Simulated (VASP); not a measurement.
Input of a VASP 6.6.1 run:

INCAR

```
ALGO = Normal ; EDIFF = 1E-7
EDIFFG = -0.08 ; ENCUT = 500
GGA = PE ; GGA_COMPAT = F
IBRION = 2 ; ISIF = 3
ISMEAR = 0 ; LASPH = T
LCHARG = F ; LREAL = F
LWAVE = F ; NELM = 120
NELMIN = 4 ; NSW = 36
PREC = Accurate ; SIGMA = 0.2
```

Contents of KPOINTS:

```
k-points
0
Gamma
  4 4 4
```

File POSCAR:

```
Si3IrRu
1.0
    3.8585713900      0.0000000000      0.0000000000
    0.0000000000      3.8585713900      0.0000000000
    0.0000000000      0.0000000000      4.0137742600
Si Ru Ir
3 1 1
Direct
    0.0000000000      0.0000000000      0.5000000000
    0.5000000000      0.0000000000      0.0000000000
    0.0000000000      0.5000000000      0.0000000000
    0.5000000000      0.5000000000      0.5000000000
    0.0000000000      0.0000000000      0.0000000000
```

Potentials or basis: VASP PAW PBE potentials, release 64 (Si, Ru_pv, Ir).

Launch:

```console
$ cat potpaw_PBE.64/Si/POTCAR potpaw_PBE.64/Ru_pv/POTCAR potpaw_PBE.64/Ir/POTCAR > POTCAR
$ mpirun -np 1 vasp_std > vasp.out
```

(1) Predict the space group after relaxing (to 0.1 Å).

(2) Predict the band gap on the k mesh.

Answers

(1) Pm-3m (No. 221).

(2) zero (an odd number of electrons rules out a gap without spin polarisation).

Caveat: the highest band is partly filled, so the run has too few bands; spin-orbit coupling is left out, which moves the levels of the heavy elements; an odd number of electrons without spin polarisation forces a metal; a magnetic or distorted state may lie lower.

The PBE cell relaxation behind this (5 atoms in its input) took 5.9 min of wall time on one MPI rank of Intel Xeon (Emerald Rapids). The host was shared with other jobs.
